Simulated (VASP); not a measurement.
# Cd2SeS (an interface model) in VASP: single point with PBE

Aim: the single point of Cd2SeS (an interface model) with PBE.

Everything below comes from runs of VASP 6.6.1. Logs are shortened: lines on timing, memory, paths and dates and some standing lists are left out, and cuts for length are marked.

## Step 1: The cell of the first run

The cell holds layers of an interface, 16 atoms: a = 4.290 Å, b = 6.992 Å, c = 14.869 Å, α = 90.00°, β = 90.00°, γ = 90.00°.

## Step 2: Single point, PBE

The input, INCAR:

```
PREC     = Accurate       # precision mode
ENCUT    = 400            # plane-wave cutoff, eV
EDIFF    = 1E-6           # SCF threshold, eV
ISMEAR   = 0              # smearing method
SIGMA    = 0.05           # smearing width, eV
LREAL    = F              # projectors in reciprocal space
LASPH    = T              # aspherical terms in the spheres
NELM     = 120            # most SCF steps
ALGO     = Normal         # electronic algorithm
ISIF     = 2              # what is computed and relaxed
LWAVE    = F              # write WAVECAR
LCHARG   = F              # write CHGCAR
GGA      = PE             # functional
NBANDS   = 86             # bands
GGA_COMPAT= F
```

The input, KPOINTS:

```
regular mesh
0
Gamma
  6 4 2
```

The input, POSCAR:

```
Cd2SeS
1.0
    4.2898188469      0.0000000000      0.0000000000
    0.0000000000      6.9915599618      0.0000000000
    0.0000000000      0.0000000000     14.8689596765
Cd S Se
8 4 4
Direct
    0.0000000000      0.9919661660      0.1569018260
    0.5000000000      0.9912054580      0.3956054478
    0.5000000000      0.4912054580      0.0816766722
    0.0000000000      0.4919661660      0.3203802940
    0.0000000000      0.0058101737      0.6537000821
    0.5000000000      0.0081473111      0.9158794021
    0.5000000000      0.5081473111      0.5614027179
    0.0000000000      0.5058101737      0.8235820379
    0.0000000000      0.6200880259      0.1579800170
    0.5000000000      0.6203962525      0.3971587845
    0.5000000000      0.1203962525      0.0801233355
    0.0000000000      0.1200880259      0.3193021030
    0.0000000000      0.6246005363      0.6527167310
    0.5000000000      0.6257860764      0.9134412678
    0.5000000000      0.1257860764      0.5638408522
    0.0000000000      0.1246005363      0.8245653890
```

Potentials or basis: VASP PAW PBE potentials, release 64 (Cd, S, Se).

Launch:

```sh
$ cat potpaw_PBE.64/Cd/POTCAR potpaw_PBE.64/S/POTCAR potpaw_PBE.64/Se/POTCAR > POTCAR
$ mpirun -np 1 vasp_std > vasp.out
```

OUTCAR:

```text
PREC = Accurate
   ENCUT = 400
   EDIFF = 1E-6
   ISMEAR = 0
   LREAL = F
   LASPH = T
   NELM = 120
   ISIF = 2
   GGA = PE

 ion  position               nearest neighbor table
   1  0.000  0.992  0.157-  12 2.58  11 2.59  11 2.59   9 2.60
   2  0.500  0.991  0.396-  12 2.59  12 2.59  10 2.59  15 2.67
   3  0.500  0.491  0.082-   9 2.59   9 2.59  11 2.59  14 2.67
   4  0.000  0.492  0.320-   9 2.58  10 2.59  10 2.59  12 2.60
   5  0.000  0.006  0.654-  15 2.66  15 2.66  13 2.67  16 2.67
   6  0.500  0.008  0.916-  11 2.57  16 2.67  16 2.67  14 2.67
[... 8 lines left out ...]
  15  0.500  0.126  0.564-   5 2.66   5 2.66   2 2.67   7 2.67
  16  0.000  0.125  0.825-   8 2.67   6 2.67   6 2.67   5 2.67

  LATTYP: Found a simple orthorhombic cell.
 ALAT       =     4.2898188469
 B/A-ratio  =     1.6298030782
 C/A-ratio  =     3.4661043291

  Lattice vectors:

 A1 = (   4.2898188469,   0.0000000000,   0.0000000000)
 A2 = (   0.0000000000,   6.9915599618,   0.0000000000)
 A3 = (   0.0000000000,   0.0000000000,  14.8689596765)

Analysis of symmetry for initial positions (statically):
=====================================================================
 Subroutine PRICEL returns:
 Original cell was already a primitive cell.

 Routine SETGRP: Setting up the symmetry group for a
 simple orthorhombic supercell.

 Subroutine GETGRP returns: Found  4 space group operations
 (whereof  2 operations were pure point group operations)
 out of a pool of  8 trial point group operations.

The static configuration has the point symmetry C_1h.
 The point group associated with its full space group is C_2v.

Analysis of symmetry for dynamics (positions and initial velocities):
=====================================================================
 Subroutine PRICEL returns:
 Original cell was already a primitive cell.

 Routine SETGRP: Setting up the symmetry group for a
 simple orthorhombic supercell.

 Subroutine GETGRP returns: Found  4 space group operations
 (whereof  2 operations were pure point group operations)
 out of a pool of  8 trial point group operations.

The dynamic configuration has the point symmetry C_1h.
 The point group associated with its full space group is C_2v.

 Subroutine INISYM returns: Found  4 space group operations
 (whereof  2 operations are pure point group operations),
 and found     1 'primitive' translations

----------------------------------------------------------------------------------------

                                     Primitive cell

  volume of cell :     445.9577

  direct lattice vectors                    reciprocal lattice vectors
     4.289818847  0.000000000  0.000000000     0.233110077  0.000000000  0.000000000
     0.000000000  6.991559962  0.000000000     0.000000000  0.143029596  0.000000000
     0.000000000  0.000000000 14.868959676     0.000000000  0.000000000  0.067254201

  length of vectors
     4.289818847  6.991559962 14.868959676     0.233110077  0.143029596  0.067254201

  position of ions in fractional coordinates (direct lattice)
     0.000000000  0.991966166  0.156901826
     0.500000000  0.991205458  0.395605448
     0.500000000  0.491205458  0.081676672
     0.000000000  0.491966166  0.320380294
     0.000000000  0.005810174  0.653700082
     0.500000000  0.008147311  0.915879402
[... 8 lines left out ...]
     0.500000000  0.125786076  0.563840852
     0.000000000  0.124600536  0.824565389

  ion indices of the primitive-cell ions
   primitive index   ion index
                 1           1
                 2           2
                 3           3
                 4           4
                 5           5
                 6           6
[... 8 lines left out ...]
                15          15
                16          16

----------------------------------------------------------------------------------------

 KPOINTS: regular mesh

Automatic generation of k-mesh.
 Grid dimensions read from file:
 generate k-points for:    6    4    2

 Generating k-lattice:

  Cartesian coordinates                     Fractional coordinates (reciprocal lattice)
     0.038851679  0.000000000  0.000000000     0.166666667  0.000000000  0.000000000
     0.000000000  0.035757399  0.000000000     0.000000000  0.250000000  0.000000000
     0.000000000  0.000000000  0.033627100     0.000000000  0.000000000  0.500000000

  Length of vectors
     0.038851679  0.035757399  0.033627100

  Shift w.r.t. Gamma in fractional coordinates (k-lattice)
     0.000000000  0.000000000  0.000000000

 Subroutine IBZKPT returns following result:
 ===========================================

 Found     24 irreducible k-points:

 Following reciprocal coordinates:
            Coordinates               Weight
  0.000000  0.000000  0.000000      1.000000
  0.166667  0.000000  0.000000      2.000000
  0.333333  0.000000  0.000000      2.000000
  0.500000  0.000000  0.000000      1.000000
  0.000000  0.250000  0.000000      2.000000
  0.166667  0.250000  0.000000      4.000000
[... 16 lines left out ...]
  0.333333  0.500000  0.500000      2.000000
  0.500000  0.500000  0.500000      1.000000
   k-points           NKPTS =     24   k-points in BZ     NKDIM =     24   number of bands    NBANDS=     86
   number of dos      NEDOS =    301   number of ions     NIONS =     16
   total plane-waves  NPLWV = 131712
   dimension x,y,z NGX =    28 NGY =   48 NGZ =   98
   dimension x,y,z NGXF=    56 NGYF=   96 NGZF=  196
   ions per type =               8   4   4
   NGX,Y,Z   is equivalent  to a cutoff of  10.85, 11.41, 10.96 a.u.
   NGXF,Y,Z  is equivalent  to a cutoff of  21.70, 22.83, 21.91 a.u.
 SYSTEM =  unknown system
   PREC   = accura    normal or accurate (medium, high low for compatibility)
   ISTART =      0    job   : 0-new  1-cont  2-samecut
   ICHARG =      2    charge: 1-file 2-atom 10-const
   ISPIN  =      1    spin polarized calculation?
   LNONCOLLINEAR =      F non collinear calculations
   LSORBIT =      F    spin-orbit coupling
   LASPH  =      T    aspherical Exc in radial PAW
   ENCUT  =  400.0 eV  29.40 Ry    5.42 a.u.   7.00 11.40 24.25*2*pi/ulx,y,z
   NELM   =    120;   NELMIN=  2; NELMDL= -5     # of ELM steps
   EDIFF  = 0.1E-05   stopping-criterion for ELM
   LREAL  =      F    real-space projection
   EDIFFG = 0.1E-04   stopping-criterion for IOM
   NSW    =      0    number of steps for IOM
   IBRION =     -1    ionic relax: 0-MD 1-quasi-New 2-CG
   NFREE  =      0    steps in history (QN), initial steepest desc. (CG)
   ISIF   =      2    stress and relaxation
   ISYM   =      2    0-nonsym 1-usesym 2-fastsym
   POTIM  = 0.5000    time-step for ionic-motion
   TEBEG  =    0.0;   TEEND  =   0.0 temperature during run
   PSTRESS=    0.0 pullay stress
   NELECT =     144.0000    total number of electrons
   NUPDOWN=      -1.0000    fix difference up-down
   EMIN   =  10.00;   EMAX   =-10.00  energy-range for DOS
   EFERMI =   0.00;   METHOD = LEGACY
   ISMEAR =     0;   SIGMA  =   0.05  broadening in eV -4-tet -1-fermi 0-gaus
   EFERMI_NEDOS =   21; number of points for ismear=-14 and -15
   IALGO  =     38    algorithm
   IMIX   =      4    mixing-type and parameters
     AMIX     =   0.40;   BMIX     =  1.00
     AMIX_MAG =   1.60;   BMIX_MAG =  1.00
  volume/ion in A,a.u.               =      27.87       188.09
  Fermi-wavevector in a.u.,A,eV,Ry     =   1.123133  2.122413 17.162761  1.261427
  Thomas-Fermi vector in A             =   2.259797
   LORBIT       =      0    0 simple, 1 ext, 2 COOP (PROOUT), +10 PAW based schemes
   GGA     = PE    functional components
   LHFCALC =     F    Hartree Fock is set to
   AEXX    =    0.0000 exact exchange contribution
   IVDW    =     0    specifies the selected vdW correction
   LEPSILON=     F    determine dielectric tensor
   LRPA    =     F    only Hartree local field effects (RPA)
 non-spin polarized calculation
 Gauss-broadening in eV      SIGMA  =   0.05
  energy-cutoff  :      400.00
  volume of cell :      445.96
 maximum number of plane-waves:      8140
 NGX is ok and might be reduce to    28
   NGX = 13   NGY = 23   NGZ = 49

 number of electron     144.0000000 magnetization

 Free energy of the ion-electron system (eV)
  ---------------------------------------------------
  ext. energy  EPLUGINS =         0.00000000
  ---------------------------------------------------
  free energy    TOTEN  =       -46.46256665 eV

  energy without entropy =      -46.46256665  energy(sigma->0) =      -46.46256665

 E-fermi :   1.1085     XC(G=0):  -8.7705

 val. band max:        0.8523643835   @ k =   0.0000   0.0000   0.0000
 cond. band min:       1.5045023148   @ k =   0.0000   0.0000   0.0000
 fundamental gap:      0.6521379313
 Fermi energy:         1.1084773015

 k-point     1 :       0.0000    0.0000    0.0000
  band No.  band energies     occupation
      1     -11.4891      2.00000
      2     -11.3312      2.00000
      3     -11.3207      2.00000
      4     -11.1356      2.00000
      5     -11.1304      2.00000
      6     -11.0715      2.00000
[... 76 lines left out ...]
     83       6.0077      0.00000
     84       6.7672      0.00000

 k-point     2 :       0.1667    0.0000    0.0000
  band No.  band energies     occupation
      1     -11.4289      2.00000
      2     -11.2880      2.00000
      3     -11.2775      2.00000
      4     -11.1087      2.00000
      5     -11.1044      2.00000
      6     -11.0586      2.00000
[... 1903 lines left out ...]
     83       5.9609      0.00000
     84       5.9609      0.00000

 k-point    24 :       0.5000    0.5000    0.5000
  band No.  band energies     occupation
      1     -11.0900      2.00000
      2     -11.0900      2.00000
      3     -11.0820      2.00000
      4     -11.0820      2.00000
      5     -11.0710      2.00000
      6     -11.0710      2.00000
[... 76 lines left out ...]
     83       5.8708      0.00000
     84       5.8708      0.00000
 [bands above 84 left out]

------------------------ aborting loop because EDIFF is reached ----------------------------------------

  FORCE on cell =-STRESS in cart. coord.  units (eV):
  Direction    XX          YY          ZZ          XY          YZ          ZX
  --------------------------------------------------------------------------------------
  -------------------------------------------------------------------------------------
  Total       -0.5650138     -0.6706645     -0.2897429      0.0000000      0.0000000      0.0000000
  in kB       -2.0299064     -2.4094741     -1.0409498      0.0000000      0.0000000      0.0000000
  external PRESSURE =      -1.8267768 kB  Pullay stress =       0.0000000 kB

 VOLUME and BASIS-vectors are now :
 -----------------------------------------------------------------------------
  energy-cutoff  :      400.00
  volume of cell :      445.96
      direct lattice vectors                 reciprocal lattice vectors
     4.289818847  0.000000000  0.000000000     0.233110077  0.000000000  0.000000000
     0.000000000  6.991559962  0.000000000     0.000000000  0.143029596  0.000000000
     0.000000000  0.000000000 14.868959676     0.000000000  0.000000000  0.067254201

 POSITION                                       TOTAL-FORCE (eV/Angst)
 -----------------------------------------------------------------------------------
      0.00000      6.93539      2.33297         0.000000     -0.015439     -0.002923
      2.14491      6.93007      5.88224         0.000000     -0.012914     -0.014429
      2.14491      3.43429      1.21445         0.000000     -0.012914      0.014429
      0.00000      3.43961      4.76372         0.000000     -0.015439      0.002923
      0.00000      0.04062      9.71984         0.000000      0.001855      0.000789
      2.14491      0.05696     13.61817         0.000000      0.000965     -0.018966
[... 8 lines left out ...]
      2.14491      0.87944      8.38373         0.000000     -0.007787      0.012339
      0.00000      0.87115     12.26043         0.000000      0.005021      0.010803
 -----------------------------------------------------------------------------------
    total drift:                                0.000000     -0.001483     -0.000071

  FREE ENERGIE OF THE ION-ELECTRON SYSTEM (eV)
  ---------------------------------------------------
  free  energy   TOTEN  =       -46.4625666485 eV

  energy  without entropy=      -46.4625666485  energy(sigma->0) =      -46.46256665
```

Run time: 11 min. Hardware: 1 thread of AMD EPYC 7R13 (Zen 3), shared host; peak memory 0.62 GiB.

Results:

* Free energy: -46.4626 eV
* Pressure: -0.2 GPa
* Largest force: 0.026 eV/Å
* Band gap on the k mesh: 0.65 eV

Forces in eV/Å, atoms in the order of the input:
```
Cd   0.000 -0.015 -0.003
Cd   0.000 -0.013 -0.014
Cd   0.000 -0.013  0.014
Cd   0.000 -0.015  0.003
Cd   0.000  0.002  0.001
Cd   0.000  0.001 -0.019
Cd   0.000  0.001  0.019
Cd   0.000  0.002 -0.001
S    0.000  0.010  0.001
S    0.000  0.018 -0.018
S    0.000  0.018  0.018
S    0.000  0.010 -0.001
Se   0.000  0.005 -0.011
Se   0.000 -0.008 -0.012
Se   0.000 -0.008  0.012
Se   0.000  0.005  0.011
```
